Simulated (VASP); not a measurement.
# NiH2O2 in VASP: single point with PBE

Aim: the single point of NiH2O2 with PBE.

All numbers are computed with VASP 6.6.1; they aren't measurements. Logs are shortened: lines on timing, memory, paths and dates and some standing lists are left out, and cuts for length are marked.

### Step 1. The cell of the first run

The cell holds a slab with vacuum, 10 atoms: a = 2.992 Å, b = 5.036 Å, c = 20.153 Å, α = 90.00°, β = 90.00°, γ = 91.82°.

### Step 2. Single point, PBE

The input, POSCAR:

```
NiH2O2
1.0
    2.9915280000      0.0000000000      0.0000000000
   -0.1598210000      5.0330100000      0.0000000000
    0.0000000000      0.0000000000     20.1532522600
Ni H O
2 4 4
Direct
    0.9392660000      0.0923970000      0.4217681500
    0.4483690000      0.6001150000      0.5021682100
    0.4704090000      0.1035170000      0.5038811300
    0.9412390000      0.6114540000      0.4265277900
    0.2632270000      0.0781740000      0.5782318500
    0.6870660000      0.2579240000      0.5706293800
    0.9380050000      0.7168370000      0.5738610700
    0.4444310000      0.9669290000      0.4773506500
    0.9282090000      0.4560260000      0.4526527900
    0.3419170000      0.2847750000      0.5760080900
```

The input, INCAR.step1:

```
SYSTEM = NiH2O2
  PREC = Accurate
  ENCUT = 520
  EDIFF = 1E-6
  ISMEAR = -1
  SIGMA = 0.04
  LREAL = .FALSE.
  LASPH = .TRUE.
  NELM = 120
  ALGO = Normal
  ISIF = 2
  LWAVE = .FALSE.
  LCHARG = .TRUE.
  LMAXMIX = 4
  LDIPOL = .TRUE.
  IDIPOL = 3
  DIPOL = 0.5 0.5 0.508
  GGA = PE
  EFIELD = 0.137
  NBANDS = 35
  GGA_COMPAT = .FALSE.
  NEDOS = 2001
  LORBIT = 11
  NELMDL = -8
```

The input, KPOINTS.step1:

```
regular mesh
0
G
  6 4 1
  0 0 0
```

The input, INCAR.step2:

```
SYSTEM = NiH2O2
  PREC = Accurate
  ENCUT = 520
  EDIFF = 1E-6
  ISMEAR = 0
  SIGMA = 0.04
  LREAL = .FALSE.
  LASPH = .TRUE.
  NELM = 120
  ALGO = Normal
  ISIF = 2
  LWAVE = .FALSE.
  LCHARG = .FALSE.
  LMAXMIX = 4
  LDIPOL = .TRUE.
  IDIPOL = 3
  DIPOL = 0.5 0.5 0.508
  GGA = PE
  LORBIT = 10
  NEDOS = 1001
  ICHARG = 11
  EFIELD = 0.137
  GGA_COMPAT = .FALSE.
  NELMDL = -8
```

The input, KPOINTS.step2:

```
regular mesh
0
G
  9 6 1
  0 0 0
```

Potentials or basis: VASP PAW PBE potentials, release 64 (Ni, H, O).

Run with:

```console
$ cat potpaw_PBE.64/Ni/POTCAR potpaw_PBE.64/H/POTCAR potpaw_PBE.64/O/POTCAR > POTCAR
$ cp INCAR.step1 INCAR
$ cp KPOINTS.step1 KPOINTS
$ mpirun -np 1 vasp_std > vasp.out
$ cp INCAR.step2 INCAR
$ cp KPOINTS.step2 KPOINTS
$ mpirun -np 1 vasp_std > vasp.out
```

OUTCAR:

```text
SYSTEM = NiH2O2
   PREC = Accurate
   ENCUT = 520
   EDIFF = 1E-6
   ISMEAR = 0
   LREAL = .FALSE.
   LASPH = .TRUE.
   NELM = 120
   ISIF = 2
   GGA = PE
   LORBIT = 10
   ICHARG = 11
   NELMDL = -8

 ion  position               nearest neighbor table
   1  0.939  0.092  0.422-   9 1.94   8 1.95   8 2.00
   2  0.448  0.600  0.502-   9 1.91   8 1.91   9 1.97   7 2.13  10 2.19   7 2.20
   3  0.470  0.104  0.504-   8 0.87
   4  0.941  0.611  0.427-   9 0.94
   5  0.263  0.078  0.578-  10 1.06
   6  0.687  0.258  0.571-  10 1.05
   7  0.938  0.717  0.574-   2 2.13   2 2.20
   8  0.444  0.967  0.477-   3 0.87   2 1.91   1 1.95   1 2.00
   9  0.928  0.456  0.453-   4 0.94   2 1.91   1 1.94   2 1.97
  10  0.342  0.285  0.576-   6 1.05   5 1.06   2 2.19

  LATTYP: Found a simple monoclinic cell.
 ALAT       =     2.9915280000
 B/A-ratio  =     6.7367754071
 C/A-ratio  =     1.6832691799
 COS(beta)  =    -0.0317385586

  Lattice vectors:

 A1 = (   2.9915280000,   0.0000000000,   0.0000000000)
 A2 = (   0.0000000000,   0.0000000000, -20.1532522600)
 A3 = (  -0.1598210000,   5.0330100000,   0.0000000000)

Analysis of symmetry for initial positions (statically):
=====================================================================
 Subroutine PRICEL returns:
 Original cell was already a primitive cell.

 Routine SETGRP: Setting up the symmetry group for a
 simple monoclinic supercell.

 Subroutine GETGRP returns: Found  1 space group operations
 (whereof  1 operations were pure point group operations)
 out of a pool of  4 trial point group operations.

The static configuration has the point symmetry C_1 .

Analysis of symmetry for dynamics (positions and initial velocities):
=====================================================================
 An external electric field (EFIELD) may reduce the allowed symmetry operations
 Subroutine PRICEL returns:
 Original cell was already a primitive cell.

 Routine SETGRP: Setting up the symmetry group for a
 simple monoclinic supercell.

 Subroutine GETGRP returns: Found  1 space group operations
 (whereof  1 operations were pure point group operations)
 out of a pool of  4 trial point group operations.

The dynamic configuration has the point symmetry C_1 .

 Subroutine INISYM returns: Found  1 space group operations
 (whereof  1 operations are pure point group operations),
 and found     1 'primitive' translations

----------------------------------------------------------------------------------------

                                     Primitive cell

  volume of cell :     303.4352

  direct lattice vectors                    reciprocal lattice vectors
     2.991528000  0.000000000  0.000000000     0.334277333  0.010614828  0.000000000
    -0.159821000  5.033010000  0.000000000     0.000000000  0.198688260  0.000000000
     0.000000000  0.000000000 20.153252260     0.000000000  0.000000000  0.049619783

  length of vectors
     2.991528000  5.035546883 20.153252260     0.334445825  0.198688260  0.049619783

  position of ions in fractional coordinates (direct lattice)
     0.939266000  0.092397000  0.421768150
     0.448369000  0.600115000  0.502168210
     0.470409000  0.103517000  0.503881130
     0.941239000  0.611454000  0.426527790
     0.263227000  0.078174000  0.578231850
     0.687066000  0.257924000  0.570629380
     0.938005000  0.716837000  0.573861070
     0.444431000  0.966929000  0.477350650
     0.928209000  0.456026000  0.452652790
     0.341917000  0.284775000  0.576008090

  ion indices of the primitive-cell ions
   primitive index   ion index
                 1           1
                 2           2
                 3           3
                 4           4
                 5           5
                 6           6
                 7           7
                 8           8
                 9           9
                10          10

----------------------------------------------------------------------------------------

 KPOINTS: regular mesh

Automatic generation of k-mesh.
 Grid dimensions read from file:
 generate k-points for:    9    6    1

 Generating k-lattice:

  Cartesian coordinates                     Fractional coordinates (reciprocal lattice)
     0.037141926  0.001179425  0.000000000     0.111111111 -0.000000000  0.000000000
     0.000000000  0.033114710  0.000000000     0.000000000  0.166666667  0.000000000
     0.000000000  0.000000000  0.049619783     0.000000000  0.000000000  1.000000000

  Length of vectors
     0.037160647  0.033114710  0.049619783

  Shift w.r.t. Gamma in fractional coordinates (k-lattice)
     0.000000000  0.000000000  0.000000000

 Subroutine IBZKPT returns following result:
 ===========================================

 Found     28 irreducible k-points:

 Following reciprocal coordinates:
            Coordinates               Weight
  0.000000  0.000000  0.000000      1.000000
  0.111111  0.000000  0.000000      2.000000
  0.222222  0.000000  0.000000      2.000000
  0.333333  0.000000  0.000000      2.000000
  0.444444  0.000000  0.000000      2.000000
  0.000000  0.166667  0.000000      2.000000
[... 16 lines left out ...]
 -0.111111  0.333333  0.000000      2.000000
  0.000000  0.500000  0.000000      1.000000
 [... further k-points ...]
   k-points           NKPTS =     28   k-points in BZ     NKDIM =     28   number of bands    NBANDS=     30
   number of dos      NEDOS =   1001   number of ions     NIONS =     10
   total plane-waves  NPLWV = 144000
   dimension x,y,z NGX =    24 NGY =   40 NGZ =  150
   dimension x,y,z NGXF=    48 NGYF=   80 NGZF=  300
   ions per type =               2   4   4
   NGX,Y,Z   is equivalent  to a cutoff of  13.34, 13.21, 12.37 a.u.
   NGXF,Y,Z  is equivalent  to a cutoff of  26.67, 26.41, 24.75 a.u.
 SYSTEM =  NiH2O2
   PREC   = accura    normal or accurate (medium, high low for compatibility)
   ISTART =      0    job   : 0-new  1-cont  2-samecut
   ICHARG =     11    charge: 1-file 2-atom 10-const
   ISPIN  =      1    spin polarized calculation?
   LNONCOLLINEAR =      F non collinear calculations
   LSORBIT =      F    spin-orbit coupling
   LASPH  =      T    aspherical Exc in radial PAW
   ENCUT  =  520.0 eV  38.22 Ry    6.18 a.u.   5.56  9.36 37.47*2*pi/ulx,y,z
   NELM   =    120;   NELMIN=  2; NELMDL= -8     # of ELM steps
   EDIFF  = 0.1E-05   stopping-criterion for ELM
   LREAL  =      F    real-space projection
   EDIFFG = 0.1E-04   stopping-criterion for IOM
   NSW    =      0    number of steps for IOM
   IBRION =     -1    ionic relax: 0-MD 1-quasi-New 2-CG
   NFREE  =      0    steps in history (QN), initial steepest desc. (CG)
   ISIF   =      2    stress and relaxation
   ISYM   =      2    0-nonsym 1-usesym 2-fastsym
   POTIM  = 0.5000    time-step for ionic-motion
   TEBEG  =    0.0;   TEEND  =   0.0 temperature during run
   PSTRESS=    0.0 pullay stress
   NELECT =      48.0000    total number of electrons
   NUPDOWN=      -1.0000    fix difference up-down
   EMIN   =  10.00;   EMAX   =-10.00  energy-range for DOS
   EFERMI =   0.00;   METHOD = LEGACY
   ISMEAR =     0;   SIGMA  =   0.04  broadening in eV -4-tet -1-fermi 0-gaus
   EFERMI_NEDOS =   21; number of points for ismear=-14 and -15
   IALGO  =     38    algorithm
   IMIX   =      4    mixing-type and parameters
     AMIX     =   0.40;   BMIX     =  1.00
     AMIX_MAG =   1.60;   BMIX_MAG =  1.00
  volume/ion in A,a.u.               =      30.34       204.77
  Fermi-wavevector in a.u.,A,eV,Ry     =   0.885387  1.673139 10.665750  0.783911
  Thomas-Fermi vector in A             =   2.006414
   LORBIT       =     10    0 simple, 1 ext, 2 COOP (PROOUT), +10 PAW based schemes
   GGA     = PE    functional components
   LHFCALC =     F    Hartree Fock is set to
   AEXX    =    0.0000 exact exchange contribution
   IVDW    =     0    specifies the selected vdW correction
   LEPSILON=     F    determine dielectric tensor
   LRPA    =     F    only Hartree local field effects (RPA)
 non-spin polarized calculation
 Gauss-broadening in eV      SIGMA  =   0.04
  energy-cutoff  :      520.00
  volume of cell :      303.44
 maximum number of plane-waves:      8233

 number of electron      48.0000007 magnetization

 dipolmoment           0.000000      0.000000      0.298576 electrons x Angstroem

 Free energy of the ion-electron system (eV)
  ---------------------------------------------------
  ext. energy  EPLUGINS =         0.00000000
  ---------------------------------------------------
  free energy    TOTEN  =       -46.55255912 eV

  energy without entropy =      -46.54238900  energy(sigma->0) =      -46.54747406

 E-fermi :  -2.8955     XC(G=0):  -3.3738

 val. band max:       -2.9068656320   @ k =  -0.3333   0.3333   0.0000
 cond. band min:      -2.8928521321   @ k =  -0.4444   0.3333   0.0000
 fundamental gap:      0.0140134999
 Fermi energy:        -2.8955305901

 k-point     1 :       0.0000    0.0000    0.0000
  band No.  band energies     occupation
      1     -25.4768      2.00000
      2     -24.7572      2.00000
      3     -23.7912      2.00000
      4     -19.1584      2.00000
      5     -12.9888      2.00000
      6     -11.5212      2.00000
[... 781 lines left out ...]
     29       1.6526      0.00000
     30       2.5521      0.00000

 [... further k-points ...]

------------------------ aborting loop because EDIFF is reached ----------------------------------------

 vacuum level on the upper side and lower side of the slab       (xc-potential included)         0.224        -0.572

  FORCE on cell =-STRESS in cart. coord.  units (eV):
  Direction    XX          YY          ZZ          XY          YZ          ZX
  --------------------------------------------------------------------------------------
  -------------------------------------------------------------------------------------
  Total       -1.4107622      7.6507688      5.5283580     -0.6983557      0.6486768      0.0531107
  in kB       -7.4490071     40.3970504     29.1904462     -3.6874083      3.4250977      0.2804316
  external PRESSURE =      20.7128299 kB  Pullay stress =       0.0000000 kB

 VOLUME and BASIS-vectors are now :
 -----------------------------------------------------------------------------
  energy-cutoff  :      520.00
  volume of cell :      303.44
      direct lattice vectors                 reciprocal lattice vectors
     2.991528000  0.000000000  0.000000000     0.334277333  0.010614828  0.000000000
    -0.159821000  5.033010000  0.000000000     0.000000000  0.198688260  0.000000000
     0.000000000  0.000000000 20.153252260     0.000000000  0.000000000  0.049619783

 POSITION                                       TOTAL-FORCE (eV/Angst)
 -----------------------------------------------------------------------------------
      2.79507      0.46504      8.50000         0.315135     -0.450708      0.559005
      1.24540      3.02038     10.12032        -0.709248      1.331436      5.515846
      1.39070      0.52100     10.15484         0.210586      5.402305      5.164405
      2.71802      3.07745      8.59592         0.045776      1.619452     -2.260544
      0.77496      0.39345     11.65325        -0.508271      1.120271      0.501750
      2.01416      1.29813     11.50004        -1.832201      1.059643      1.319579
      2.69150      3.60785     11.56517        -0.034987      0.008903     -2.788500
      1.17499      4.86656      9.62017        -0.561865     -5.879699     -7.906689
      2.70388      2.29518      9.12243         0.371780     -0.993086      0.219131
      0.97734      1.43328     11.60844         2.703294     -3.218517     -0.323983
 -----------------------------------------------------------------------------------
    total drift:                                0.002282     -0.030557      0.011276

  FREE ENERGIE OF THE ION-ELECTRON SYSTEM (eV)
  ---------------------------------------------------
  free  energy   TOTEN  =       -46.5525591233 eV

  energy  without entropy=      -46.5423889985  energy(sigma->0) =      -46.54747406

 vacuum level on the upper side and lower side of the slab         2.598         1.706

 total charge

# of ion       s       p       d       tot
------------------------------------------
    1        0.315   0.343   8.454   9.112
    2        0.361   0.484   8.292   9.137
    3        0.738   0.253   0.000   0.991
    4        0.656   0.157   0.000   0.812
    5        0.519   0.084   0.000   0.603
    6        0.533   0.085   0.000   0.618
    7        1.595   3.167   0.000   4.762
    8        1.570   3.616   0.000   5.186
    9        1.572   3.567   0.000   5.139
   10        1.580   3.506   0.000   5.086
--------------------------------------------------
tot          9.440  15.260  16.746  41.446
```

Wall time 15 min (1 thread of Oxide Virtual Turin-like, shared host); peak memory 0.45 GiB.

What came out:

```
Valence electrons inside the program's atomic spheres : Ni 9.11, 9.14; H 0.99, 0.81, 0.60, 0.62; O 4.76, 5.19, 5.14, 5.09
```

Caveat: the run has no spin polarisation.
